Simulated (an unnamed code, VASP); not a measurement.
## Two plane-wave programs on H7NF4

```
H N F
1.0
     3.80034    2.19413    3.96120
    -3.80034    2.19413    3.96120
     0.00000   -4.38825    3.96120
H N F
14 2 8
Direct
  0.58381 0.58381 0.58381
  0.08381 0.08381 0.08381
  0.48310 0.59137 0.33614
  0.33614 0.48310 0.59137
  0.59137 0.33614 0.48310
  0.98310 0.83614 0.09137
  0.09137 0.98310 0.83614
  0.83614 0.09137 0.98310
  0.75620 0.93526 0.56522
  0.56522 0.75620 0.93526
  0.06522 0.43526 0.25620
  0.43526 0.25620 0.06522
  0.25620 0.06522 0.43526
  0.93526 0.56522 0.75620
  0.49769 0.49769 0.49769
  0.99769 0.99769 0.99769
  0.76946 0.06919 0.44134
  0.44134 0.76946 0.06919
  0.06919 0.44134 0.76946
  0.26946 0.94134 0.56919
  0.56919 0.26946 0.94134
  0.94134 0.56919 0.26946
  0.74172 0.74172 0.74172
  0.24172 0.24172 0.24172
```

Alike in both runs: task electric field gradients; functional r2SCAN; k mesh 4 × 4 × 4; occupations fermi-dirac, width 0.02 eV; no spin polarisation.

```csv
,VASP,unnamed code
version,VASP 6.6.1,unnamed code
potentials or method,"VASP PAW PBE potentials, release 64 (H_h, N_h, F_h)","plane-wave PAW, scalar-relativistic"
plane-wave cutoff (eV),910,500
valence electrons in the cell,80,80
```

```csv
,VASP,unnamed code,unnamed code less VASP
gap on the k mesh at the Fermi level (eV),8.29,8.29,-0.002
rms of the force components (eV/Å),0.061,0.077,+0.0159
size of Vzz on the site where it differs most (V/Å²),23.7,24.2,+0.51
```

VASP's potentials were made for PBE, not for r2SCAN. Atom by atom the forces differ by 0.018 eV/Å (rms over components). With one functional, cell and mesh, what is left measures potentials, basis and numerics.

Noted on VASP's run: the cutoff is under 1.25 times that of the potentials, so the pressure is a little rough.

How long it took:

|  | VASP | unnamed code |
| --- | --- | --- |
| wall time | not given | 13 s |
| run on | 1 core | 1 thread |
| processor | AMD EPYC 7571 | AMD EPYC 9R45 (Zen 5) |
| launch command | `mpirun -np 1 vasp_std > vasp.out` | `dft run input.yaml --threads 1 --pin off --max-ram 2560MiB --backend cpu --events-out ev --progress --plain --runs-dir out` |

Each time is that of a single run on a shared host, so it is rough. A run may also have computed things that aren't shown. The unnamed code was a development build. These times show the scale of the cost.
